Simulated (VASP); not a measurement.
# BAs (F-43m) in VASP: notebook

BAs is run at these levels: PBE, HSE06, PBE+D4; tasks: single point.

Program: VASP 6.6.1. These are calculated values, not measurements. Logs are shortened: lines on timing, memory, paths and dates and some standing lists are left out, and cuts for length are marked.

**1. The cell of the first run**

Symmetry: F-43m, No. 216, cubic system. Conventional cell: a = 4.784 Å, b = 4.784 Å, c = 4.784 Å, α = 90.00°, β = 90.00°, γ = 90.00°. B (site symmetry -43m) has 4 As at 2.07 Å within 2.7 Å. As (site symmetry -43m) has 4 B at 2.07 Å within 2.7 Å.

**2. Single point, PBE**

File INCAR:

```
ALGO = Normal
EDIFF = 1E-6
ENCUT = 500
GGA = PE
GGA_COMPAT = False
ISIF = 2
ISMEAR = 1
LASPH = True
LCHARG = False
LREAL = False
LWAVE = False
NBANDS = 11
NELM = 120
PREC = Accurate
SIGMA = 0.18
```

File KPOINTS:

```
k-points
0
Gamma
  6 6 6
```

File POSCAR:

```
BAs
1.0
    0.0000000000      2.3918698977      2.3918698977
    2.3918698977      0.0000000000      2.3918698977
    2.3918698977      2.3918698977      0.0000000000
B As
1 1
Direct
    0.0000000000      0.0000000000      0.0000000000
    0.2500000000      0.2500000000      0.2500000000
```

Potentials or basis: VASP PAW PBE potentials, release 64 (B, As).

On the command line:

```sh
$ cat potpaw_PBE.64/B/POTCAR potpaw_PBE.64/As/POTCAR > POTCAR
$ mpirun -np 1 vasp_std > vasp.out
```

OUTCAR:

```text
EDIFF = 1E-6
   ENCUT = 500
   GGA = PE
   ISIF = 2
   ISMEAR = 1
   LASPH = True
   LREAL = False
   NELM = 120
   PREC = Accurate

 ion  position               nearest neighbor table
   1  0.000  0.000  0.000-   2 2.07   2 2.07   2 2.07   2 2.07
   2  0.250  0.250  0.250-   1 2.07   1 2.07   1 2.07   1 2.07

  LATTYP: Found a face centered cubic cell.
 ALAT       =     4.7837397954

  Lattice vectors:

 A1 = (   0.0000000000,   2.3918698977,   2.3918698977)
 A2 = (   2.3918698977,   0.0000000000,   2.3918698977)
 A3 = (   2.3918698977,   2.3918698977,   0.0000000000)

Analysis of symmetry for initial positions (statically):
=====================================================================
 Subroutine PRICEL returns:
 Original cell was already a primitive cell.

 Routine SETGRP: Setting up the symmetry group for a
 face centered cubic supercell.

 Subroutine GETGRP returns: Found 24 space group operations
 (whereof 24 operations were pure point group operations)
 out of a pool of 48 trial point group operations.

The static configuration has the point symmetry T_d .

Analysis of symmetry for dynamics (positions and initial velocities):
=====================================================================
 Subroutine PRICEL returns:
 Original cell was already a primitive cell.

 Routine SETGRP: Setting up the symmetry group for a
 face centered cubic supercell.

 Subroutine GETGRP returns: Found 24 space group operations
 (whereof 24 operations were pure point group operations)
 out of a pool of 48 trial point group operations.

The dynamic configuration has the point symmetry T_d .

 Subroutine INISYM returns: Found 24 space group operations
 (whereof 24 operations are pure point group operations),
 and found     1 'primitive' translations

----------------------------------------------------------------------------------------

                                     Primitive cell

  volume of cell :      27.3680

  direct lattice vectors                    reciprocal lattice vectors
     0.000000000  2.391869898  2.391869898    -0.209041470  0.209041470  0.209041470
     2.391869898  0.000000000  2.391869898     0.209041470 -0.209041470  0.209041470
     2.391869898  2.391869898  0.000000000     0.209041470  0.209041470 -0.209041470

  length of vectors
     3.382614849  3.382614849  3.382614849     0.362070447  0.362070447  0.362070447

  position of ions in fractional coordinates (direct lattice)
     0.000000000  0.000000000  0.000000000
     0.250000000  0.250000000  0.250000000

  ion indices of the primitive-cell ions
   primitive index   ion index
                 1           1
                 2           2

----------------------------------------------------------------------------------------

 KPOINTS: k-points

Automatic generation of k-mesh.
 Grid dimensions read from file:
 generate k-points for:    6    6    6

 Generating k-lattice:

  Cartesian coordinates                     Fractional coordinates (reciprocal lattice)
    -0.034840245  0.034840245  0.034840245     0.166666667  0.000000000  0.000000000
     0.034840245 -0.034840245  0.034840245     0.000000000  0.166666667  0.000000000
     0.034840245  0.034840245 -0.034840245     0.000000000  0.000000000  0.166666667

  Length of vectors
     0.060345075  0.060345075  0.060345075

  Shift w.r.t. Gamma in fractional coordinates (k-lattice)
     0.000000000  0.000000000  0.000000000

 Subroutine IBZKPT returns following result:
 ===========================================

 Found     16 irreducible k-points:

 Following reciprocal coordinates:
            Coordinates               Weight
  0.000000  0.000000  0.000000      1.000000
  0.166667  0.000000  0.000000      8.000000
  0.333333  0.000000  0.000000      8.000000
  0.500000  0.000000  0.000000      4.000000
  0.166667  0.166667  0.000000      6.000000
  0.333333  0.166667  0.000000     24.000000
[... 8 lines left out ...]
 -0.333333  0.333333  0.166667     24.000000
 -0.333333  0.500000  0.166667     12.000000
   k-points           NKPTS =     16   k-points in BZ     NKDIM =     16   number of bands    NBANDS=     11
   number of dos      NEDOS =    301   number of ions     NIONS =      2
   total plane-waves  NPLWV =  21952
   dimension x,y,z NGX =    28 NGY =   28 NGZ =   28
   dimension x,y,z NGXF=    56 NGYF=   56 NGZF=   56
   ions per type =               1   1
   NGX,Y,Z   is equivalent  to a cutoff of  13.76, 13.76, 13.76 a.u.
   NGXF,Y,Z  is equivalent  to a cutoff of  27.52, 27.52, 27.52 a.u.
 SYSTEM =  unknown system
   PREC   = accura    normal or accurate (medium, high low for compatibility)
   ISTART =      0    job   : 0-new  1-cont  2-samecut
   ICHARG =      2    charge: 1-file 2-atom 10-const
   ISPIN  =      1    spin polarized calculation?
   LNONCOLLINEAR =      F non collinear calculations
   LSORBIT =      F    spin-orbit coupling
   LASPH  =      T    aspherical Exc in radial PAW
   ENCUT  =  500.0 eV  36.75 Ry    6.06 a.u.   6.17  6.17  6.17*2*pi/ulx,y,z
   NELM   =    120;   NELMIN=  2; NELMDL= -5     # of ELM steps
   EDIFF  = 0.1E-05   stopping-criterion for ELM
   LREAL  =      F    real-space projection
   EDIFFG = 0.1E-04   stopping-criterion for IOM
   NSW    =      0    number of steps for IOM
   IBRION =     -1    ionic relax: 0-MD 1-quasi-New 2-CG
   NFREE  =      0    steps in history (QN), initial steepest desc. (CG)
   ISIF   =      2    stress and relaxation
   ISYM   =      2    0-nonsym 1-usesym 2-fastsym
   POTIM  = 0.5000    time-step for ionic-motion
   TEBEG  =    0.0;   TEEND  =   0.0 temperature during run
   PSTRESS=    0.0 pullay stress
   NELECT =       8.0000    total number of electrons
   NUPDOWN=      -1.0000    fix difference up-down
   EMIN   =  10.00;   EMAX   =-10.00  energy-range for DOS
   EFERMI =   0.00;   METHOD = LEGACY
   ISMEAR =     1;   SIGMA  =   0.18  broadening in eV -4-tet -1-fermi 0-gaus
   EFERMI_NEDOS =   21; number of points for ismear=-14 and -15
   IALGO  =     38    algorithm
   IMIX   =      4    mixing-type and parameters
     AMIX     =   0.40;   BMIX     =  1.00
     AMIX_MAG =   1.60;   BMIX_MAG =  1.00
  volume/ion in A,a.u.               =      13.68        92.34
  Fermi-wavevector in a.u.,A,eV,Ry     =   1.086486  2.053160 16.061008  1.180451
  Thomas-Fermi vector in A             =   2.222623
   LORBIT       =      0    0 simple, 1 ext, 2 COOP (PROOUT), +10 PAW based schemes
   GGA     = PE    functional components
   LHFCALC =     F    Hartree Fock is set to
   AEXX    =    0.0000 exact exchange contribution
   IVDW    =     0    specifies the selected vdW correction
   LEPSILON=     F    determine dielectric tensor
   LRPA    =     F    only Hartree local field effects (RPA)
 non-spin polarized calculation
 Methfessel and Paxton  Order N= 1 SIGMA  =   0.18
  energy-cutoff  :      500.00
  volume of cell :       27.37
 maximum number of plane-waves:       725
 NGX is ok and might be reduce to    28

 number of electron       8.0000000 magnetization

 Free energy of the ion-electron system (eV)
  ---------------------------------------------------
  ext. energy  EPLUGINS =         0.00000000
  ---------------------------------------------------
  free energy    TOTEN  =       -11.38952572 eV

  energy without entropy =      -11.38967067  energy(sigma->0) =      -11.38957404

 E-fermi :   6.2374     XC(G=0): -10.5627

 val. band max:        6.0858698076   @ k =   0.0000   0.0000   0.0000
 cond. band min:       7.3619319438   @ k =   0.3333   0.3333   0.0000
 fundamental gap:      1.2760621362
 Fermi energy:         6.2374085775

 k-point     1 :       0.0000    0.0000    0.0000
  band No.  band energies     occupation
      1      -9.2787      2.00000
      2       6.0859      2.00000
      3       6.0859      2.00000
      4       6.0859      2.00000
      5       9.3545     -0.00000
      6       9.3545     -0.00000
      7       9.3545     -0.00000
      8      10.7194      0.00000
      9      15.6471      0.00000
     10      19.0152      0.00000
     11      19.0152      0.00000

 k-point     2 :       0.1667    0.0000    0.0000
  band No.  band energies     occupation
      1      -8.8276      2.00000
      2       3.1337      2.00000
      3       5.4069      2.00000
      4       5.4069      2.00000
      5       9.3667     -0.00000
      6      10.2381      0.00000
      7      10.2381      0.00000
      8      12.6980      0.00000
      9      17.0631      0.00000
     10      17.3624      0.00000
     11      17.3624      0.00000

 k-point     3 :       0.3333    0.0000    0.0000
  band No.  band energies     occupation
      1      -7.5671      2.00000
      2      -0.6369      2.00000
      3       4.5755      2.00000
      4       4.5755      2.00000
      5       8.9248     -0.00000
      6      10.9043      0.00000
      7      10.9043      0.00000
      8      14.7474      0.00000
      9      17.5513      0.00000
     10      18.0911      0.00000
     11      18.0911      0.00000

 k-point     4 :       0.5000    0.0000    0.0000
  band No.  band energies     occupation
      1      -6.4220      2.00000
      2      -2.6741      2.00000
      3       4.2708      2.00000
      4       4.2708      2.00000
      5       8.7525     -0.00000
      6      10.8587      0.00000
      7      10.8587      0.00000
      8      14.9409      0.00000
      9      18.7708      0.00000
     10      20.6228      0.00000
     11      20.6228      0.00000

 k-point     5 :       0.1667    0.1667    0.0000
  band No.  band energies     occupation
      1      -8.6755      2.00000
      2       3.7996      2.00000
      3       4.3809      2.00000
      4       4.3809      2.00000
      5       8.3283     -0.00000
      6      11.6939      0.00000
      7      11.7044      0.00000
      8      11.7044      0.00000
      9      15.7465      0.00000
     10      17.8348      0.00000
     11      19.6770      0.00000
[... 99 lines left out ...]
 k-point    13 :       0.5000    0.5000    0.0000
  band No.  band energies     occupation
      1      -5.1108      2.00000
      2      -2.4224      2.00000
      3       2.0217      2.00000
      4       2.0217      2.00000
      5       7.5157     -0.00000
      6       7.5290     -0.00000
      7      17.4120      0.00000
      8      17.4120      0.00000
      9      18.9135      0.00000
     10      23.2903      0.00000
     11      23.8576      0.00000

 k-point    14 :       0.5000    0.3333    0.1667
  band No.  band energies     occupation
      1      -6.4911      2.00000
      2      -0.6568      2.00000
      3       1.2307      2.00000
      4       2.8828      2.00000
      5       9.8590      0.00000
      6      11.2662      0.00000
      7      11.9309      0.00000
      8      15.0988      0.00000
      9      17.5080      0.00000
     10      19.7826      0.00000
     11      22.1252      0.00000

 k-point    15 :      -0.3333    0.3333    0.1667
  band No.  band energies     occupation
      1      -5.4705      2.00000
      2      -1.9424      2.00000
      3       0.6907      2.00000
      4       2.2380      2.00000
      5      10.4109      0.00000
      6      11.3089      0.00000
      7      13.5160      0.00000
      8      14.9577      0.00000
      9      16.3093      0.00000
     10      20.5094      0.00000
     11      22.3124      0.00000

 k-point    16 :      -0.3333    0.5000    0.1667
  band No.  band energies     occupation
      1      -4.9934      2.00000
      2      -2.1019      2.00000
      3       0.9535      2.00000
      4       1.1486      2.00000
      5       9.8542      0.00000
      6      10.0646      0.00000
      7      14.7034      0.00000
      8      14.9488      0.00000
      9      18.3581      0.00000
     10      21.6917      0.00000
     11      21.8842      0.00000

------------------------ aborting loop because EDIFF is reached ----------------------------------------

  FORCE on cell =-STRESS in cart. coord.  units (eV):
  Direction    XX          YY          ZZ          XY          YZ          ZX
  --------------------------------------------------------------------------------------
  -------------------------------------------------------------------------------------
  Total        0.4873814      0.4873814      0.4873814      0.0000000      0.0000000     -0.0000000
  in kB       28.5323067     28.5323067     28.5323067      0.0000000      0.0000000     -0.0000000
  external PRESSURE =      28.5323067 kB  Pullay stress =       0.0000000 kB

 VOLUME and BASIS-vectors are now :
 -----------------------------------------------------------------------------
  energy-cutoff  :      500.00
  volume of cell :       27.37
      direct lattice vectors                 reciprocal lattice vectors
     0.000000000  2.391869898  2.391869898    -0.209041470  0.209041470  0.209041470
     2.391869898  0.000000000  2.391869898     0.209041470 -0.209041470  0.209041470
     2.391869898  2.391869898  0.000000000     0.209041470  0.209041470 -0.209041470

 POSITION                                       TOTAL-FORCE (eV/Angst)
 -----------------------------------------------------------------------------------
      0.00000      0.00000      0.00000        -0.000000     -0.000000     -0.000000
      1.19593      1.19593      1.19593         0.000000      0.000000      0.000000
 -----------------------------------------------------------------------------------
    total drift:                               -0.000000     -0.000000     -0.000000

  FREE ENERGIE OF THE ION-ELECTRON SYSTEM (eV)
  ---------------------------------------------------
  free  energy   TOTEN  =       -11.3895257204 eV

  energy  without entropy=      -11.3896706681  energy(sigma->0) =      -11.38957404
```

Wall time 6.8 s (1 thread of Intel Xeon (Emerald Rapids), shared host); peak memory 0.15 GiB.

Results:

```
Free energy            : -11.3895 eV
Pressure               : 2.9 GPa
Band gap on the k mesh : 1.28 eV (least direct gap 3.27 eV)
```

**3. Single point, PBE**

File INCAR:

```
SYSTEM = BAs
PREC = Accurate ; ENCUT = 500
EDIFF = 1E-6 ; ISMEAR = -1
SIGMA = 0.05 ; LREAL = .FALSE.
LASPH = .TRUE. ; NELM = 120
ALGO = Normal ; ISIF = 2
LWAVE = .FALSE. ; LCHARG = .FALSE.
GGA = PE ; NBANDS = 11
GGA_COMPAT = .FALSE.
```

File KPOINTS:

```
Automatic mesh
0
G
  6 6 6
  0 0 0
```

POSCAR is that of step 2.

Potentials or basis: VASP PAW PBE potentials, release 64 (B, As).

On the command line:

```sh
$ cat potpaw_PBE.64/B/POTCAR potpaw_PBE.64/As/POTCAR > POTCAR
$ mpirun -np 1 vasp_std > vasp.out
```

Run time: 6.7 s. Hardware: 1 thread of Intel Xeon 8481C, shared host; peak memory 0.15 GiB.

Results (log left out):

| Quantity | Value |
| --- | --- |
| Free energy | -11.3897 eV |
| Pressure | 2.9 GPa |
| Band gap on the k mesh | 1.28 eV (least direct gap 3.27 eV) |

Levels at points of the mesh, in eV from the valence-band top:
| k point | band 2 | band 3 | band 4 | band 5 | band 6 | band 7 |
| --- | --- | --- | --- | --- | --- | --- |
| (0.00, 0.00, 0.00) | 0.00 | 0.00 | 0.00 | 3.27 | 3.27 | 3.27 |
| (0.50, 0.00, 0.00) | -8.76 | -1.82 | -1.82 | 2.67 | 4.77 | 4.77 |
| (0.50, 0.50, 0.00) | -8.51 | -4.06 | -4.06 | 1.43 | 1.44 | 11.33 |

**4. Single point, HSE06**

POSCAR is that of step 3.

File INCAR.step1:

```
SYSTEM = BAs
ALGO = Normal
EDIFF = 1E-5
ENCUT = 420
GGA = PE
GGA_COMPAT = .FALSE.
ISIF = 2
ISMEAR = 0
LASPH = .TRUE.
LCHARG = .FALSE.
LREAL = .FALSE.
LWAVE = .TRUE.
NBANDS = 11
NELM = 120
PREC = Accurate
SIGMA = 0.01
```

File INCAR.step2:

```
SYSTEM = BAs
ALGO = Normal
EDIFF = 1E-6
ENCUT = 420
GGA = PE
GGA_COMPAT = .FALSE.
HFSCREEN = 0.2079
ISIF = 2
ISMEAR = 0
ISTART = 1
LASPH = .TRUE.
LCHARG = .FALSE.
LHFCALC = .TRUE.
LREAL = .FALSE.
LWAVE = .FALSE.
NBANDS = 11
NELM = 120
PREC = Accurate
PRECFOCK = Normal
SIGMA = 0.01
```

File KPOINTS:

```
k-points
0
G
  4 4 4
  0 0 0
```

Potentials or basis: VASP PAW PBE potentials, release 64 (B, As).

On the command line:

```sh
$ cat potpaw_PBE.64/B/POTCAR potpaw_PBE.64/As/POTCAR > POTCAR
$ cp INCAR.step1 INCAR
$ mpirun -np 1 vasp_std > vasp.out
$ cp INCAR.step2 INCAR
$ mpirun -np 1 vasp_std > vasp.out
```

OUTCAR:

```text
SYSTEM = BAs
   EDIFF = 1E-6
   ENCUT = 420
   GGA = PE
   HFSCREEN = 0.2079
   ISIF = 2
   ISMEAR = 0
   ISTART = 1
   LASPH = .TRUE.
   LHFCALC = .TRUE.
   LREAL = .FALSE.
   NELM = 120
   PREC = Accurate
   PRECFOCK = Normal

 ion  position               nearest neighbor table
   1  0.000  0.000  0.000-   2 2.07   2 2.07   2 2.07   2 2.07
   2  0.250  0.250  0.250-   1 2.07   1 2.07   1 2.07   1 2.07

  LATTYP: Found a face centered cubic cell.
 ALAT       =     4.7837397954

[... 290 lines left out ...]

------------------------ aborting loop because EDIFF is reached ----------------------------------------

  FORCE on cell =-STRESS in cart. coord.  units (eV):
  Direction    XX          YY          ZZ          XY          YZ          ZX
  --------------------------------------------------------------------------------------
  -------------------------------------------------------------------------------------
  Total       -0.0978078     -0.0978078     -0.0978078     -0.0000000      0.0000000     -0.0000000
  in kB       -5.7258690     -5.7258690     -5.7258690     -0.0000000      0.0000000     -0.0000000
  external PRESSURE =      -5.7258690 kB  Pullay stress =       0.0000000 kB

 VOLUME and BASIS-vectors are now :
 -----------------------------------------------------------------------------
  energy-cutoff  :      420.00
  volume of cell :       27.37
      direct lattice vectors                 reciprocal lattice vectors
     0.000000000  2.391869898  2.391869898    -0.209041470  0.209041470  0.209041470
     2.391869898  0.000000000  2.391869898     0.209041470 -0.209041470  0.209041470
     2.391869898  2.391869898  0.000000000     0.209041470  0.209041470 -0.209041470

 POSITION                                       TOTAL-FORCE (eV/Angst)
 -----------------------------------------------------------------------------------
      0.00000      0.00000      0.00000        -0.000000     -0.000000     -0.000000
      1.19593      1.19593      1.19593         0.000000      0.000000      0.000000
 -----------------------------------------------------------------------------------
    total drift:                                0.000000      0.000001      0.000000

  FREE ENERGIE OF THE ION-ELECTRON SYSTEM (eV)
  ---------------------------------------------------
  free  energy   TOTEN  =       -13.0907889569 eV

  energy  without entropy=      -13.0907889569  energy(sigma->0) =      -13.09078896
```

OSZICAR.step1:

```text
N       E                     dE             d eps       ncg     rms          rms(c)
DAV:   1     0.110202176857E+02    0.11020E+02   -0.32568E+03   176   0.533E+02
DAV:   2    -0.111860224844E+02   -0.22206E+02   -0.21184E+02   240   0.978E+01
DAV:   3    -0.118941695199E+02   -0.70815E+00   -0.70660E+00   224   0.159E+01
DAV:   4    -0.118959521724E+02   -0.17827E-02   -0.17826E-02   193   0.971E-01
DAV:   5    -0.118959548907E+02   -0.27183E-05   -0.27183E-05   212   0.396E-02    0.497E+00
DAV:   6    -0.112987378730E+02    0.59722E+00   -0.16619E+00   185   0.519E+00    0.240E+00
DAV:   7    -0.112364146293E+02    0.62323E-01   -0.19138E-01   206   0.215E+00    0.101E+00
DAV:   8    -0.112293171782E+02    0.70975E-02   -0.23200E-02   188   0.850E-01    0.105E-01
DAV:   9    -0.112297006631E+02   -0.38348E-03   -0.87761E-04   200   0.164E-01    0.632E-02
DAV:  10    -0.112298937749E+02   -0.19311E-03   -0.23892E-04   190   0.938E-02    0.123E-02
DAV:  11    -0.112298993350E+02   -0.55601E-05   -0.53900E-06   198   0.154E-02
   1 F= -.11229899E+02 E0= -.11229899E+02  d E =-.502244E-77
```

It took 63 s on 1 thread of Intel Xeon 8481C, shared host; peak memory 0.24 GiB.

Results:

```
Free energy            : -13.0908 eV
Pressure               : -0.6 GPa
Band gap on the k mesh : 2.12 eV (least direct gap 4.14 eV)
```

Levels at points of the mesh, in eV from the valence-band top:
```
           k point  band 1  band 2  band 3  band 4  band 5  band 6  band 7  band 8  band 9
(0.00, 0.00, 0.00)  -16.88    0.00    0.00    0.00    4.14    4.14    4.14    5.88   10.64
(0.50, 0.00, 0.00)  -13.71   -9.63   -1.98   -1.98    3.59    5.71    5.71   10.04   14.08
(0.50, 0.50, 0.00)  -12.21   -9.42   -4.43   -4.43    2.12    2.19   12.93   12.93   14.43
```

Caveat: the k points lie up to 0.57 Å⁻¹ apart; the PAW data sets were made with another functional, which shifts forces and pressure a little.

(Continued in part 2 of 2.)
